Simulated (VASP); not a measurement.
Wanted: the native input for a VASP 6.6.1 run.

```yaml
Task: single point
Functional: LDA
Potentials_or_basis: VASP PAW LDA potentials, release 64 (K_sv, Na_pv)
Cutoff: 500 eV
k_mesh: 4 × 4 × 4
Occupations: methfessel-paxton, width 0.1 eV
Spin: no spin polarisation
Dipole_correction: no
Further_INCAR_settings: ALGO = Normal; EDIFF = 1e-06; NBANDS = 25
```

The structure of K3Na lies in POSCAR:

```
K3Na
1.0
    6.2613476512      0.0000000000      0.0000000000
    0.0000000000      6.2613476512      0.0000000000
    0.0000000000      0.0000000000      6.2613476512
K Na
3 1
Direct
    0.0000000000      0.5000000000      0.5000000000
    0.5000000000      0.0000000000      0.5000000000
    0.5000000000      0.5000000000      0.0000000000
    0.0000000000      0.0000000000      0.0000000000
```

The input as run:

INCAR

```
  PREC = Accurate
  ENCUT = 500
  EDIFF = 1E-6
  ISMEAR = 1
  SIGMA = 0.1
  LREAL = False
  LASPH = True
  NELM = 120
  ALGO = Normal
  ISIF = 2
  LWAVE = False
  LCHARG = True
  LELF = True
  LVHAR = True
  NBANDS = 25
  GGA_COMPAT = False
```

KPOINTS

```
regular mesh
0
Gamma
  4 4 4
```

Potentials or basis: VASP PAW LDA potentials, release 64 (K_sv, Na_pv).

The run is started by

```bash
$ cat potpaw_LDA.64/K_sv/POTCAR potpaw_LDA.64/Na_pv/POTCAR > POTCAR
$ mpirun -np 1 vasp_std > vasp.out
```

Results of the run:

```yaml
Pressure: -0.4 GPa
Band_gap_on_the_k_mesh: zero (bands 17 and 18 overlap by 0.96 eV)
```

Wall time 42 s on 1 thread of Intel Xeon 8481C, with other jobs on the host, peak memory 0.27 GiB.
